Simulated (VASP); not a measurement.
# SiC in VASP: notebook

Runs on SiC. Level: PBEsol. Tasks: single point, relaxation of cell and atoms.

Program: VASP 6.6.1. These are calculated values, not measurements. Logs are shortened: lines on timing, memory, paths and dates and some standing lists are left out, and cuts for length are marked.

## (1) The cell of the first run

The structure is tetragonal, space group I-4m2 (No. 119). The conventional cell has a = 3.082 Å, b = 3.082 Å, c = 4.532 Å, α = 90.00°, β = 90.00°, γ = 90.00°. Within 2.5 Å of Si (site symmetry -4m2) lie 4 C at 1.91 Å. Within 2.5 Å of C (site symmetry -4m2) lie 4 Si at 1.91 Å.

## (2) Single point, PBEsol

INCAR reads:

```
SYSTEM = SiC
PREC = Accurate
ENCUT = 600
EDIFF = 1E-6
ISMEAR = -1
SIGMA = 0.05
LREAL = .False.
LASPH = .True.
NELM = 120
ALGO = Normal
ISIF = 2
LWAVE = .False.
LCHARG = .False.
GGA = PS
NBANDS = 11
GGA_COMPAT = .False.
```

KPOINTS reads:

```
Automatic mesh
0
Gamma
  9 9 9
  0 0 0
```

POSCAR reads:

```
SiC
1.0
    0.0000000000      2.1790000000      2.2661600000
    2.1790000000      0.0000000000      2.2661600000
    2.1790000000      2.1790000000      0.0000000000
Si C
1 1
Direct
    0.0000000000      0.0000000000      0.0000000000
    0.7500000000      0.7500000000      0.7500000000
```

Potentials or basis: VASP PAW PBE potentials, release 64 (Si, C).

Command:

```bash
> cat potpaw_PBE.64/Si/POTCAR potpaw_PBE.64/C/POTCAR > POTCAR
> mpirun -np 1 vasp_std > vasp.out
```

OUTCAR:

```text
SYSTEM = SiC
   PREC = Accurate
   ENCUT = 600
   EDIFF = 1E-6
   ISMEAR = -1
   LREAL = .False.
   LASPH = .True.
   NELM = 120
   ISIF = 2
   GGA = PS

 ion  position               nearest neighbor table
   1  0.000  0.000  0.000-   2 1.91   2 1.91   2 1.91   2 1.91
   2  0.750  0.750  0.750-   1 1.91   1 1.91   1 1.91   1 1.91

  LATTYP: Found a body centered tetragonal cell.
 ALAT       =     3.0815713524
 C/A-ratio  =     1.4707821049

  Lattice vectors:

 A1 = (  -2.1790000000,   0.0000000000,   2.2661600000)
 A2 = (   2.1790000000,   0.0000000000,   2.2661600000)
 A3 = (   0.0000000000,   2.1790000000,  -2.2661600000)

Analysis of symmetry for initial positions (statically):
=====================================================================
 Subroutine PRICEL returns:
 Original cell was already a primitive cell.

 Routine SETGRP: Setting up the symmetry group for a
 body centered tetragonal supercell.

 Subroutine GETGRP returns: Found  8 space group operations
 (whereof  8 operations were pure point group operations)
 out of a pool of 16 trial point group operations.

The static configuration has the point symmetry D_2d.

Analysis of symmetry for dynamics (positions and initial velocities):
=====================================================================
 Subroutine PRICEL returns:
 Original cell was already a primitive cell.

 Routine SETGRP: Setting up the symmetry group for a
 body centered tetragonal supercell.

 Subroutine GETGRP returns: Found  8 space group operations
 (whereof  8 operations were pure point group operations)
 out of a pool of 16 trial point group operations.

The dynamic configuration has the point symmetry D_2d.

 Subroutine INISYM returns: Found  8 space group operations
 (whereof  8 operations are pure point group operations),
 and found     1 'primitive' translations

----------------------------------------------------------------------------------------

                                     Primitive cell

  volume of cell :      21.5196

  direct lattice vectors                    reciprocal lattice vectors
     0.000000000  2.179000000  2.266160000    -0.229463056  0.229463056  0.220637554
     2.179000000  0.000000000  2.266160000     0.229463056 -0.229463056  0.220637554
     2.179000000  2.179000000  0.000000000     0.229463056  0.229463056 -0.220637554

  length of vectors
     3.143806951  3.143806951  3.081571352     0.392412435  0.392412435  0.392412435

  position of ions in fractional coordinates (direct lattice)
[... 87 lines left out ...]
   POTIM  = 0.5000    time-step for ionic-motion
   TEBEG  =    0.0;   TEEND  =   0.0 temperature during run
   PSTRESS=    0.0 pullay stress
   NELECT =       8.0000    total number of electrons
   NUPDOWN=      -1.0000    fix difference up-down
   EMIN   =  10.00;   EMAX   =-10.00  energy-range for DOS
   EFERMI =   0.00;   METHOD = LEGACY
   ISMEAR =    -1;   SIGMA  =   0.05  broadening in eV -4-tet -1-fermi 0-gaus
   EFERMI_NEDOS =   21; number of points for ismear=-14 and -15
   IALGO  =     38    algorithm
   IMIX   =      4    mixing-type and parameters
     AMIX     =   0.40;   BMIX     =  1.00
     AMIX_MAG =   1.60;   BMIX_MAG =  1.00
  volume/ion in A,a.u.               =      10.76        72.61
  Fermi-wavevector in a.u.,A,eV,Ry     =   1.177136  2.224464 18.852888  1.385648
  Thomas-Fermi vector in A             =   2.313487
   LORBIT       =      0    0 simple, 1 ext, 2 COOP (PROOUT), +10 PAW based schemes
   GGA     = PS    functional components
   LHFCALC =     F    Hartree Fock is set to
   AEXX    =    0.0000 exact exchange contribution
   IVDW    =     0    specifies the selected vdW correction
   LEPSILON=     F    determine dielectric tensor
   LRPA    =     F    only Hartree local field effects (RPA)
 non-spin polarized calculation
  energy-cutoff  :      600.00
  volume of cell :       21.52
 maximum number of plane-waves:       733
 NGX is ok and might be reduce to    28

 number of electron       8.0000000 magnetization

 Free energy of the ion-electron system (eV)
  ---------------------------------------------------
  ext. energy  EPLUGINS =         0.00000000
  ---------------------------------------------------
  free energy    TOTEN  =       -15.87713947 eV

  energy without entropy =      -15.87713939  energy(sigma->0) =      -15.87713943

 E-fermi :   8.3250     XC(G=0): -11.3383

 val. band max:        7.7210285520   @ k =   0.0000   0.0000   0.0000
 cond. band min:       8.9339918193   @ k =   0.4444   0.0000   0.4444
 fundamental gap:      1.2129632673
 Fermi energy:         8.3249705791

 k-point     1 :       0.0000    0.0000    0.0000
  band No.  band energies     occupation
      1      -7.4946      2.00000
      2       7.4409      2.00000
      3       7.7210      1.99999
      4       7.7210      1.99999
      5      13.3446      0.00000
      6      14.5751      0.00000
      7      14.5751      0.00000
      8      14.6730      0.00000
      9      21.2126      0.00000
     10      22.4415      0.00000
     11      23.2894      0.00000
[... 309 lines left out ...]
 k-point    24 :       0.4444    0.4444    0.0000
  band No.  band energies     occupation
      1      -3.2445      2.00000
      2       0.1102      2.00000
      3       4.8303      2.00000
      4       4.8303      2.00000
      5       9.2586      0.00000
      6      12.2236      0.00000
      7      20.9640      0.00000
      8      20.9640      0.00000
      9      21.1653      0.00000
     10      27.0410      0.00000
     11      29.2198      0.00000

 [... further k-points ...]

------------------------ aborting loop because EDIFF is reached ----------------------------------------

  FORCE on cell =-STRESS in cart. coord.  units (eV):
  Direction    XX          YY          ZZ          XY          YZ          ZX
  --------------------------------------------------------------------------------------
  -------------------------------------------------------------------------------------
  Total       -0.6119526     -0.6119526     -2.0385397      0.0000000      0.0000000      0.0000000
  in kB      -45.5610094    -45.5610094   -151.7730757      0.0000000      0.0000000      0.0000000
  external PRESSURE =     -80.9650315 kB  Pullay stress =       0.0000000 kB

 VOLUME and BASIS-vectors are now :
 -----------------------------------------------------------------------------
  energy-cutoff  :      600.00
  volume of cell :       21.52
      direct lattice vectors                 reciprocal lattice vectors
     0.000000000  2.179000000  2.266160000    -0.229463056  0.229463056  0.220637554
     2.179000000  0.000000000  2.266160000     0.229463056 -0.229463056  0.220637554
     2.179000000  2.179000000  0.000000000     0.229463056  0.229463056 -0.220637554

 POSITION                                       TOTAL-FORCE (eV/Angst)
 -----------------------------------------------------------------------------------
      0.00000      0.00000      0.00000        -0.000000     -0.000000      0.000000
      3.26850      3.26850      3.39924         0.000000      0.000000     -0.000000
 -----------------------------------------------------------------------------------
    total drift:                                0.000000      0.000000      0.000000

  FREE ENERGIE OF THE ION-ELECTRON SYSTEM (eV)
  ---------------------------------------------------
  free  energy   TOTEN  =       -15.8771394665 eV

  energy  without entropy=      -15.8771393901  energy(sigma->0) =      -15.87713943
```

OSZICAR:

```text
N       E                     dE             d eps       ncg     rms          rms(c)
DAV:   1     0.583065912854E+01    0.58307E+01   -0.44505E+03  1706   0.701E+02
DAV:   2    -0.168521273890E+02   -0.22683E+02   -0.21548E+02  2092   0.115E+02
DAV:   3    -0.175631751655E+02   -0.71105E+00   -0.70965E+00  2048   0.174E+01
DAV:   4    -0.175660512821E+02   -0.28761E-02   -0.28759E-02  1910   0.138E+00
DAV:   5    -0.175660644534E+02   -0.13171E-04   -0.13171E-04  2055   0.888E-02    0.832E+00
DAV:   6    -0.159453316845E+02    0.16207E+01   -0.59431E+00  1839   0.106E+01    0.370E+00
DAV:   7    -0.158916347759E+02    0.53697E-01   -0.32341E-01  1974   0.324E+00    0.169E+00
DAV:   8    -0.158773097274E+02    0.14325E-01   -0.19815E-02  1920   0.901E-01    0.160E-01
DAV:   9    -0.158770905959E+02    0.21913E-03   -0.17389E-03  2064   0.219E-01    0.107E-01
DAV:  10    -0.158771392530E+02   -0.48657E-04   -0.13391E-04  1905   0.723E-02    0.239E-02
DAV:  11    -0.158771392238E+02    0.29185E-07   -0.16119E-05  2010   0.210E-02    0.567E-03
DAV:  12    -0.158771394665E+02   -0.24264E-06   -0.93708E-07  1158   0.582E-03
   1 F= -.15877139E+02 E0= -.15877139E+02  d E =-.763933E-07
```

It took 20 s on 1 thread of AMD EPYC 7R43 (Zen 3), shared host; peak memory 0.12 GiB.

Results:

* Free energy: -15.8771 eV
* Pressure: -8.1 GPa
* Band gap on the k mesh: 1.21 eV (least direct gap 4.43 eV)

Stress tensor (GPa, compression positive):
```
 -4.56   0.00   0.00
  0.00  -4.56   0.00
  0.00   0.00 -15.18
```

Caveat: the stress differs along the axes, from -15 to -5 GPa; the PAW data sets were made with another functional, which shifts forces and pressure a little.

## (3) Relaxation of cell and atoms, PBEsol, target pressure 2 GPa, at which the enthalpy is minimised

This run uses another cell than the first one, of 10.35 Å³/atom.

INCAR reads:

```
ALGO = Normal ; EDIFF = 1E-7
EDIFFG = -0.01 ; ENCUT = 600
GGA = PS ; GGA_COMPAT = F
IBRION = 2 ; ISIF = 3
ISMEAR = -1 ; LASPH = T
LCHARG = F ; LREAL = F
LWAVE = F ; NELM = 120
NELMIN = 4 ; NSW = 60
PREC = Accurate ; PSTRESS = 20.0
SIGMA = 0.05
```

KPOINTS reads:

```
k-points
0
Gamma
  10 10 10
```

POSCAR reads:

```
SiC
1.0
    0.0000000000      2.1790000000      2.1790000000
    2.1790000000      0.0000000000      2.1790000000
    2.1790000000      2.1790000000      0.0000000000
Si C
1 1
Direct
    0.0000000000      0.0000000000      0.0000000000
    0.7500000000      0.7500000000      0.7500000000
```

Potentials or basis: VASP PAW PBE potentials, release 64 (Si, C).

Command:

```bash
> cat potpaw_PBE.64/Si/POTCAR potpaw_PBE.64/C/POTCAR > POTCAR
> mpirun -np 1 vasp_std > vasp.out
```

Wall time 23 s (1 thread of AMD EPYC 7R43 (Zen 3), shared host); peak memory 0.12 GiB.

The run converged. Its results:

| Item | Value |
| --- | --- |
| Free energy | -15.9150 eV |
| Relaxed volume | 10.26 Å³/atom |
| Relaxed cell | a = 3.073 Å, b = 3.073 Å, c = 3.073 Å, α = 60.00°, β = 60.00°, γ = 60.00° |
| Space group after relaxing (to 0.1 Å) | F-43m (No. 216) |
| Energy change on relaxing (the run minimises the enthalpy) | +0.6 meV/atom |
| Ionic steps | 3 |
| Pressure after relaxing | 2.0 GPa |
| Band gap on the k mesh | 1.23 eV (least direct gap 4.45 eV) |

The path:
| step | energy change (eV) | largest force (eV/Å) | pressure (GPa) | volume (Å³) |
| --- | --- | --- | --- | --- |
| 1 | 0.0000 | 0.0000 | 0.04 | 20.69 |
| 2 | 0.0050 | 0.0000 | 4.25 | 20.32 |
| 3 | 0.0011 | 0.0000 | 2.00 | 20.51 |

Final structure:
```xyz
2
Lattice="0.0000 2.1727 2.1727 2.1727 0.0000 2.1727 2.1727 2.1727 0.0000" Properties=species:S:1:pos:R:3 pbc="T T T"
Si    0.0000    0.0000    0.0000
C     3.2590    3.2590    3.2590
```

Levels at points of the mesh, in eV from the valence-band top:
```tsv
k point	band 1	band 2	band 3	band 4	band 5	band 6	band 7	band 8
(0.00, 0.00, 0.00)	-15.49	0.00	0.00	0.00	6.29	7.30	7.30	7.30
(0.50, 0.00, 0.00)	-11.86	-8.65	-1.06	-1.06	5.45	7.18	7.18	9.96
(0.50, 0.50, 0.00)	-10.38	-7.86	-3.23	-3.23	1.23	4.23	14.05	14.05
```

Caveat: the cell is relaxed towards a set pressure, so the run minimises the enthalpy, not the energy; the PAW data sets were made with another functional, which shifts forces and pressure a little. A k mesh can miss the band edges.

(Continued in part 2 of 2.)
